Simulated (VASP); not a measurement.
The system is CdIn2O4.

```
Cd In O
1.0
     0.00000    4.61102    4.61102
     4.61102    0.00000    4.61102
     4.61102    4.61102    0.00000
Cd In O
2 4 8
Cartesian
  2.3055 2.3055 2.3055
  0.0000 0.0000 0.0000
  5.7638 3.4583 3.4583
  5.7638 5.7638 5.7638
  3.4583 5.7638 3.4583
  3.4583 3.4583 5.7638
  7.9471 7.9471 7.9471
  3.5805 5.6415 5.6415
  5.6415 5.6415 3.5805
  5.6415 3.5805 5.6415
  5.8860 5.8860 7.9471
  5.8860 7.9471 5.8860
  3.5805 3.5805 3.5805
  7.9471 5.8860 5.8860
```

```yaml
Program: VASP 6.6.1
Task: relaxation of cell and atoms
Functional: PBE
Potentials_or_basis: VASP PAW PBE potentials, release 64 (Cd, In_d, O)
Cutoff: 600 eV
k_mesh: 4 × 4 × 4
Occupations: fermi-dirac, width 0.02 eV
Spin: no spin polarisation
```

At the start: pressure 5.0 GPa; volume 14.01 Å³/atom.

Q: Where does the relaxation end?

A: Over 7 steps the energy falls by 7.4 meV/atom and the volume is 14.50 Å³/atom (+3.6 %); space group Fd-3m (No. 227, to 0.1 Å) before and after.

Step by step:
| step | energy change (eV) | largest force (eV/Å) | pressure (GPa) | volume (Å³) |
| --- | --- | --- | --- | --- |
| 1 | 0.0000 | 0.1694 | 4.96 | 196.07 |
| 2 | -0.0324 | 0.2334 | -3.56 | 208.64 |
| 3 | -0.1032 | 0.0619 | 0.03 | 202.78 |
| 4 | -0.1031 | 0.0575 | 0.12 | 202.65 |
| 5 | -0.1040 | 0.0123 | 0.08 | 202.81 |
| 6 | -0.1040 | 0.0030 | 0.07 | 202.86 |
| 7 | -0.1040 | 0.0030 | -0.05 | 203.05 |

Final structure:
```
Cd In O
1.0
     0.00000    4.66504    4.66504
     4.66504    0.00000    4.66504
     4.66504    4.66504    0.00000
Cd In O
2 4 8
Direct
  0.25000 0.25000 0.25000
  0.00000 0.00000 0.00000
  0.12500 0.62500 0.62500
  0.62500 0.62500 0.62500
  0.62500 0.12500 0.62500
  0.62500 0.62500 0.12500
  0.86181 0.86181 0.86181
  0.83544 0.38819 0.38819
  0.38819 0.38819 0.83544
  0.38819 0.83544 0.38819
  0.86181 0.86181 0.41456
  0.86181 0.41456 0.86181
  0.38819 0.38819 0.38819
  0.41456 0.86181 0.86181
```

Run time: the PBE cell relaxation behind this (14 atoms in its input) took 14 min of wall time on one MPI rank of Intel Xeon 6975P-C (Granite Rapids). Launch command: `mpirun -np 1 vasp_std > vasp.out`. The host was shared, so the time is rough.
